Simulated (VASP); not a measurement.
# KF (Pm-3m) in VASP: further runs

KF is run at these levels: PBE-based screened hybrid with 30 % exact exchange, PBE-based screened hybrid with 5 % exact exchange; tasks: single point.

Program: VASP 6.6.1. These are calculated values, not measurements. Logs are shortened: lines on timing, memory, paths and dates and some standing lists are left out, and cuts for length are marked.

## (1) The cell of the first run

The structure is cubic, space group Pm-3m (No. 221). The conventional cell has a = 3.179 Å, b = 3.179 Å, c = 3.179 Å, α = 90.00°, β = 90.00°, γ = 90.00°. K (site symmetry m-3m) has 8 F at 2.75 Å and 6 K at 3.18 Å within 3.6 Å. Within 3.6 Å of F (site symmetry m-3m) lie 8 K at 2.75 Å and 6 F at 3.18 Å.

## (2) Single point, PBE-based screened hybrid with 30 % exact exchange

POSCAR reads:

```
KF
1.0
    3.1788706815      0.0000000000      0.0000000000
    0.0000000000      3.1788706815      0.0000000000
    0.0000000000      0.0000000000      3.1788706815
K F
1 1
Direct
    0.0000000000      0.0000000000      0.0000000000
    0.5000000000      0.5000000000      0.5000000000
```

INCAR.step1 reads:

```
SYSTEM = KF
PREC = Accurate ; ENCUT = 520
EDIFF = 1E-5 ; ISMEAR = 0
SIGMA = 0.01 ; LREAL = .FALSE.
LASPH = .TRUE. ; NELM = 80
ALGO = Normal ; ISIF = 2
LWAVE = .TRUE. ; LCHARG = .FALSE.
NBANDS = 15 ; GGA = PE
```

INCAR.step2 reads:

```
SYSTEM = KF
PREC = Accurate ; ENCUT = 520
EDIFF = 1E-7 ; ISMEAR = 0
SIGMA = 0.01 ; LREAL = .FALSE.
LASPH = .TRUE. ; NELM = 80
ALGO = Normal ; ISIF = 2
LWAVE = .FALSE. ; LCHARG = .FALSE.
GGA = PE ; LHFCALC = .TRUE.
AEXX = 0.3 ; HFSCREEN = 0.5
PRECFOCK = Normal ; NBANDS = 15
ISTART = 1
```

KPOINTS reads:

```
Automatic mesh
0
G
  4 4 4
  0 0 0
```

Potentials or basis: VASP PAW PBE potentials, release 64 (K_sv, F).

On the command line:

```bash
cat potpaw_PBE.64/K_sv/POTCAR potpaw_PBE.64/F/POTCAR > POTCAR
cp INCAR.step1 INCAR
mpirun -np 1 vasp_std > vasp.out
cp INCAR.step2 INCAR
mpirun -np 1 vasp_std > vasp.out
```

OUTCAR:

```text
SYSTEM = KF
   PREC = Accurate
   ENCUT = 520
   EDIFF = 1E-7
   ISMEAR = 0
   LREAL = .FALSE.
   LASPH = .TRUE.
   NELM = 80
   ISIF = 2
   GGA = PE
   LHFCALC = .TRUE.
   AEXX = 0.3
   HFSCREEN = 0.5
   PRECFOCK = Normal
   ISTART = 1

 ion  position               nearest neighbor table
   1  0.000  0.000  0.000-   2 2.75   2 2.75   2 2.75   2 2.75   2 2.75   2 2.75   2 2.75   2 2.75

   2  0.500  0.500  0.500-   1 2.75   1 2.75   1 2.75   1 2.75   1 2.75   1 2.75   1 2.75   1 2.75

  LATTYP: Found a simple cubic cell.
 ALAT       =     3.1788706815

  Lattice vectors:

 A1 = (   3.1788706815,   0.0000000000,   0.0000000000)
 A2 = (   0.0000000000,   3.1788706815,   0.0000000000)
 A3 = (   0.0000000000,   0.0000000000,   3.1788706815)

Analysis of symmetry for initial positions (statically):
=====================================================================
 Subroutine PRICEL returns:
 Original cell was already a primitive cell.

 Routine SETGRP: Setting up the symmetry group for a
 simple cubic supercell.

 Subroutine GETGRP returns: Found 48 space group operations
 (whereof 48 operations were pure point group operations)
 out of a pool of 48 trial point group operations.

The static configuration has the point symmetry O_h .

Analysis of symmetry for dynamics (positions and initial velocities):
=====================================================================
 Subroutine PRICEL returns:
 Original cell was already a primitive cell.

 Routine SETGRP: Setting up the symmetry group for a
 simple cubic supercell.

 Subroutine GETGRP returns: Found 48 space group operations
 (whereof 48 operations were pure point group operations)
 out of a pool of 48 trial point group operations.

The dynamic configuration has the point symmetry O_h .

 Subroutine INISYM returns: Found 48 space group operations
 (whereof 48 operations are pure point group operations),
 and found     1 'primitive' translations

----------------------------------------------------------------------------------------

                                     Primitive cell

  volume of cell :      32.1232

  direct lattice vectors                    reciprocal lattice vectors
     3.178870681  0.000000000  0.000000000     0.314577125  0.000000000  0.000000000
     0.000000000  3.178870681  0.000000000     0.000000000  0.314577125  0.000000000
     0.000000000  0.000000000  3.178870681     0.000000000  0.000000000  0.314577125

  length of vectors
     3.178870681  3.178870681  3.178870681     0.314577125  0.314577125  0.314577125

  position of ions in fractional coordinates (direct lattice)
     0.000000000  0.000000000  0.000000000
     0.500000000  0.500000000  0.500000000

  ion indices of the primitive-cell ions
   primitive index   ion index
                 1           1
                 2           2

----------------------------------------------------------------------------------------

 KPOINTS: Automatic mesh

Automatic generation of k-mesh.
 Grid dimensions read from file:
 generate k-points for:    4    4    4

 Generating k-lattice:

  Cartesian coordinates                     Fractional coordinates (reciprocal lattice)
     0.078644281  0.000000000  0.000000000     0.250000000  0.000000000  0.000000000
     0.000000000  0.078644281  0.000000000     0.000000000  0.250000000  0.000000000
     0.000000000  0.000000000  0.078644281     0.000000000  0.000000000  0.250000000

  Length of vectors
     0.078644281  0.078644281  0.078644281

  Shift w.r.t. Gamma in fractional coordinates (k-lattice)
     0.000000000  0.000000000  0.000000000

 Subroutine IBZKPT returns following result:
 ===========================================

 Found     10 irreducible k-points:

 Following reciprocal coordinates:
            Coordinates               Weight
  0.000000  0.000000  0.000000      1.000000
  0.250000  0.000000  0.000000      6.000000
  0.500000  0.000000  0.000000      3.000000
  0.250000  0.250000  0.000000     12.000000
  0.500000  0.250000  0.000000     12.000000
  0.500000  0.500000  0.000000      3.000000
  0.250000  0.250000  0.250000      8.000000
  0.500000  0.250000  0.250000     12.000000
  0.500000  0.500000  0.250000      6.000000
  0.500000  0.500000  0.500000      1.000000
   k-points           NKPTS =     10   k-points in BZ     NKDIM =     64   number of bands    NBANDS=     15
   number of dos      NEDOS =    301   number of ions     NIONS =      2
   total plane-waves  NPLWV =  13824
   dimension x,y,z NGX =    24 NGY =   24 NGZ =   24
   dimension x,y,z NGXF=    48 NGYF=   48 NGZF=   48
   ions per type =               1   1
   NGX,Y,Z   is equivalent  to a cutoff of  12.55, 12.55, 12.55 a.u.
   NGXF,Y,Z  is equivalent  to a cutoff of  25.10, 25.10, 25.10 a.u.
 SYSTEM =  KF
   PREC   = accura    normal or accurate (medium, high low for compatibility)
   ISTART =      1    job   : 0-new  1-cont  2-samecut
   ICHARG =      0    charge: 1-file 2-atom 10-const
   ISPIN  =      1    spin polarized calculation?
   LNONCOLLINEAR =      F non collinear calculations
   LSORBIT =      F    spin-orbit coupling
   LASPH  =      T    aspherical Exc in radial PAW
   ENCUT  =  520.0 eV  38.22 Ry    6.18 a.u.   5.91  5.91  5.91*2*pi/ulx,y,z
   NELM   =     80;   NELMIN=  2; NELMDL=  0     # of ELM steps
   EDIFF  = 0.1E-06   stopping-criterion for ELM
   LREAL  =      F    real-space projection
   EDIFFG = 0.1E-05   stopping-criterion for IOM
   NSW    =      0    number of steps for IOM
   IBRION =     -1    ionic relax: 0-MD 1-quasi-New 2-CG
   NFREE  =      0    steps in history (QN), initial steepest desc. (CG)
   ISIF   =      2    stress and relaxation
   ISYM   =      3    0-nonsym 1-usesym 2-fastsym
   POTIM  = 0.5000    time-step for ionic-motion
   TEBEG  =    0.0;   TEEND  =   0.0 temperature during run
   PSTRESS=    0.0 pullay stress
   NELECT =      16.0000    total number of electrons
   NUPDOWN=      -1.0000    fix difference up-down
   EMIN   =  10.00;   EMAX   =-10.00  energy-range for DOS
   EFERMI =   0.00;   METHOD = LEGACY
   ISMEAR =     0;   SIGMA  =   0.01  broadening in eV -4-tet -1-fermi 0-gaus
   EFERMI_NEDOS =   21; number of points for ismear=-14 and -15
   IALGO  =     38    algorithm
   IMIX   =      1    mixing-type and parameters
     AMIX     =   0.40;   BMIX     =  1.00
     AMIX_MAG =   1.60;   BMIX_MAG =  1.00
  volume/ion in A,a.u.               =      16.06       108.39
  Fermi-wavevector in a.u.,A,eV,Ry     =   1.297703  2.452303 22.912660  1.684033
  Thomas-Fermi vector in A             =   2.429078
   LORBIT       =      0    0 simple, 1 ext, 2 COOP (PROOUT), +10 PAW based schemes
   GGA     = PE    functional components
   LHFCALC =     T    Hartree Fock is set to
   PRECFOCK=normal    Normal, Fast or Accurate (Low or Medium for compatibility)
   ENCUT4O =  -1.0   cutoff for four orbital integrals eV
   NKREDX  =     1    reduce k-point grid by
   NKREDY  =     1    reduce k-point grid by
   NKREDZ  =     1    reduce k-point grid by
   AEXX    =    0.3000 exact exchange contribution
   HFSCREEN=    0.5000 screening length (either q_TF or 0.3 A-1)
   HFSCREENC=   0.5000 screening length for correlation (either q_TF or 0.3 A-1)
   ENCUTFOCK=  -1.0 apply spherical cutoff to Coloumb kernel
   IVDW    =     0    specifies the selected vdW correction
   LEPSILON=     F    determine dielectric tensor
   LRPA    =     F    only Hartree local field effects (RPA)
 non-spin polarized calculation
 Gauss-broadening in eV      SIGMA  =   0.01
  energy-cutoff  :      520.00
  volume of cell :       32.12
 maximum number of plane-waves:       912
 NGX is ok and might be reduce to    24

 number of electron      15.9999985 magnetization

 Free energy of the ion-electron system (eV)
  ---------------------------------------------------
  ext. energy  EPLUGINS =         0.00000000
  ---------------------------------------------------
  free energy    TOTEN  =        -9.48890285 eV

  energy without entropy =       -9.48890285  energy(sigma->0) =       -9.48890285

 E-fermi :  -3.0013     XC(G=0):  -7.9053

 val. band max:       -3.1422012036   @ k =   0.5000   0.5000   0.0000
 cond. band min:       5.2591194174   @ k =   0.0000   0.0000   0.0000
 fundamental gap:      8.4013206210
 Fermi energy:        -3.0012740546

 k-point     1 :       0.0000    0.0000    0.0000
  band No.  band energies     occupation
      1     -31.6444      2.00000
      2     -23.8447      2.00000
      3     -13.0590      2.00000
      4     -13.0590      2.00000
      5     -13.0590      2.00000
      6      -3.1713      2.00000
      7      -3.1713      2.00000
      8      -3.1713      2.00000
      9       5.2591      0.00000
     10       6.9716      0.00000
     11       6.9716      0.00000
     12      13.3142      0.00000
     13      13.3142      0.00000
     14      13.3142      0.00000
     15      20.9198      0.00000

 k-point     2 :       0.2500    0.0000    0.0000
  band No.  band energies     occupation
      1     -31.5581      2.00000
      2     -23.8706      2.00000
      3     -13.4748      2.00000
      4     -12.9859      2.00000
      5     -12.9859      2.00000
      6      -3.8556      2.00000
      7      -3.2432      2.00000
      8      -3.2432      2.00000
      9       6.7689      0.00000
     10       7.4726      0.00000
     11       8.4554      0.00000
     12      12.3993      0.00000
     13      12.3993      0.00000
     14      13.5152      0.00000
     15      17.9686      0.00000
[... 113 lines left out ...]
      3     -13.8839      2.00000
      4     -13.8839      2.00000
      5     -13.2958      2.00000
      6      -4.0233      2.00000
      7      -4.0233      2.00000
      8      -3.7545      2.00000
      9       8.3897      0.00000
     10      10.0565      0.00000
     11      10.0818      0.00000
     12      10.0818      0.00000
     13      14.4492      0.00000
     14      14.4492      0.00000
     15      15.2208      0.00000

 k-point    10 :       0.5000    0.5000    0.5000
  band No.  band energies     occupation
      1     -31.2051      2.00000
      2     -23.6608      2.00000
      3     -13.7473      2.00000
      4     -13.7473      2.00000
      5     -13.7473      2.00000
      6      -4.2917      2.00000
      7      -4.2917      2.00000
      8      -4.2917      2.00000
      9       9.5060      0.00000
     10       9.5060      0.00000
     11       9.5060      0.00000
     12      14.6848      0.00000
     13      14.6848      0.00000
     14      14.6848      0.00000
     15      15.3171      0.00000

------------------------ aborting loop because EDIFF is reached ----------------------------------------

  FORCE on cell =-STRESS in cart. coord.  units (eV):
  Direction    XX          YY          ZZ          XY          YZ          ZX
  --------------------------------------------------------------------------------------
  -------------------------------------------------------------------------------------
  Total        0.3072852      0.3072852      0.3072852      0.0000000      0.0000000      0.0000000
  in kB       15.3261700     15.3261700     15.3261700      0.0000000      0.0000000      0.0000000
  external PRESSURE =      15.3261700 kB  Pullay stress =       0.0000000 kB

 VOLUME and BASIS-vectors are now :
 -----------------------------------------------------------------------------
  energy-cutoff  :      520.00
  volume of cell :       32.12
      direct lattice vectors                 reciprocal lattice vectors
     3.178870681  0.000000000  0.000000000     0.314577125  0.000000000  0.000000000
     0.000000000  3.178870681  0.000000000     0.000000000  0.314577125  0.000000000
     0.000000000  0.000000000  3.178870681     0.000000000  0.000000000  0.314577125

 POSITION                                       TOTAL-FORCE (eV/Angst)
 -----------------------------------------------------------------------------------
      0.00000      0.00000      0.00000         0.000000      0.000000      0.000000
      1.58944      1.58944      1.58944         0.000000      0.000000      0.000000
 -----------------------------------------------------------------------------------
    total drift:                               -0.000000      0.000000     -0.000000

  FREE ENERGIE OF THE ION-ELECTRON SYSTEM (eV)
  ---------------------------------------------------
  free  energy   TOTEN  =        -9.4889028481 eV

  energy  without entropy=       -9.4889028481  energy(sigma->0) =       -9.48890285
```

It took 3 min on 1 thread of AMD EPYC 7R13 (Zen 3), shared host; peak memory 0.21 GiB.

What came out:

- Free energy: -9.4889 eV
- Pressure: 1.5 GPa
- Band gap on the k mesh: 8.40 eV (least direct gap 8.43 eV)

Levels at points of the mesh, in eV from the valence-band top:
| k point | band 4 | band 5 | band 6 | band 7 | band 8 | band 9 | band 10 | band 11 | band 12 | band 13 |
| --- | --- | --- | --- | --- | --- | --- | --- | --- | --- | --- |
| (0.00, 0.00, 0.00) | -9.92 | -9.92 | -0.03 | -0.03 | -0.03 | 8.40 | 10.11 | 10.11 | 16.46 | 16.46 |
| (0.50, 0.00, 0.00) | -9.77 | -9.77 | -1.30 | -0.18 | -0.18 | 11.26 | 11.58 | 13.34 | 14.85 | 14.85 |
| (0.50, 0.50, 0.00) | -10.87 | -9.67 | -0.62 | -0.62 | 0.00 | 10.42 | 10.99 | 14.15 | 14.15 | 16.97 |
| (0.50, 0.50, 0.50) | -10.61 | -10.61 | -1.15 | -1.15 | -1.15 | 12.65 | 12.65 | 12.65 | 17.83 | 17.83 |

Caveat: the k points lie up to 0.49 Å⁻¹ apart; the structure was generated, so it needn't be the stable form of KF; the PAW data sets were made with another functional, which shifts forces and pressure a little. A k mesh can miss the band edges.

## (3) Single point, PBE-based screened hybrid with 5 % exact exchange

POSCAR is that of step 2.

INCAR.step1 reads:

```
SYSTEM = KF
PREC = Accurate
ENCUT = 520
EDIFF = 1E-5
ISMEAR = 0
SIGMA = 0.01
LREAL = .False.
LASPH = .True.
NELM = 80
ALGO = Normal
ISIF = 2
LWAVE = .True.
LCHARG = .False.
NBANDS = 15
GGA = PE
```

INCAR.step2 reads:

```
SYSTEM = KF
PREC = Accurate
ENCUT = 520
EDIFF = 1E-7
ISMEAR = 0
SIGMA = 0.01
LREAL = .False.
LASPH = .True.
NELM = 80
ALGO = Normal
ISIF = 2
LWAVE = .False.
LCHARG = .False.
GGA = PE
LHFCALC = .True.
AEXX = 0.05
HFSCREEN = 0.1
PRECFOCK = Normal
NBANDS = 15
ISTART = 1
```

KPOINTS reads:

```
regular mesh
0
Gamma
  4 4 4
  0 0 0
```

Potentials or basis: VASP PAW PBE potentials, release 64 (K_sv, F).

On the command line:

```bash
cat potpaw_PBE.64/K_sv/POTCAR potpaw_PBE.64/F/POTCAR > POTCAR
cp INCAR.step1 INCAR
mpirun -np 1 vasp_std > vasp.out
cp INCAR.step2 INCAR
mpirun -np 1 vasp_std > vasp.out
```

It took 2.4 min on 1 thread of AMD EPYC 7R13 (Zen 3), shared host; peak memory 0.21 GiB.

It converged, with:

```yaml
Free_energy: -8.4538 eV
Pressure: 2.7 GPa
Band_gap_on_the_k_mesh: 7.29 eV (least direct gap 7.32 eV)
```

Levels at points of the mesh, in eV from the valence-band top:
| k point | band 6 | band 7 | band 8 | band 9 | band 10 | band 11 |
| --- | --- | --- | --- | --- | --- | --- |
| (0.00, 0.00, 0.00) | -0.04 | -0.04 | -0.04 | 7.29 | 8.90 | 8.90 |
| (0.50, 0.00, 0.00) | -1.33 | -0.19 | -0.19 | 9.98 | 10.38 | 12.14 |
| (0.50, 0.50, 0.00) | -0.63 | -0.63 | 0.00 | 9.20 | 9.77 | 12.75 |
| (0.50, 0.50, 0.50) | -1.18 | -1.18 | -1.18 | 11.34 | 11.34 | 11.34 |

Caveat: the k points lie up to 0.49 Å⁻¹ apart; the structure was generated, so it needn't be the stable form of KF; the PAW data sets were made with another functional, which shifts forces and pressure a little. A k mesh can miss the band edges.
